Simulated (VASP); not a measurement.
Here is a VASP 6.6.1 calculation.

Contents of INCAR:

```
PREC = Accurate
ENCUT = 520
EDIFF = 1E-7
ISMEAR = 0
SIGMA = 0.01
LREAL = F
LASPH = T
NELM = 100
ALGO = Normal
ISIF = 2
LWAVE = F
LCHARG = F
GGA = PE
NBANDS = 26
```

KPOINTS

```
Automatic mesh
0
Gamma
  6 6 6
```

File POSCAR:

```
SiC3
1.0
    2.8156692008      1.6256273710      3.3278717372
   -2.8156692008      1.6256273710      3.3278717372
    0.0000000000     -3.2512547420      3.3278717372
Si C
2 6
Direct
    0.6230389363      0.6230389363      0.6230389363
    0.3769610637      0.3769610637      0.3769610637
    0.7091837810      0.1459780594      0.1459780594
    0.8540219406      0.2908162190      0.8540219406
    0.1459780594      0.7091837810      0.1459780594
    0.2908162190      0.8540219406      0.8540219406
    0.1459780594      0.1459780594      0.7091837810
    0.8540219406      0.8540219406      0.2908162190
```

Potentials or basis: VASP PAW PBE potentials, release 64 (Si, C).

Launch:

```console
$ cat potpaw_PBE.64/Si/POTCAR potpaw_PBE.64/C/POTCAR > POTCAR
$ mpirun -np 1 vasp_std > vasp.out
```

(1) What does it give for the pressure?

(2) Predict the band gap on the k mesh.

(3) Predict the largest force.

## Answers

(1) 0.2 GPa.

(2) 0.90 eV (least direct gap 1.75 eV).

(3) 0.053 eV/Å.

The PBE single point behind this (8 atoms in its input) took 1.7 min of wall time on one MPI rank of Intel Xeon 6975P-C (Granite Rapids). The host was shared, so the time is rough.
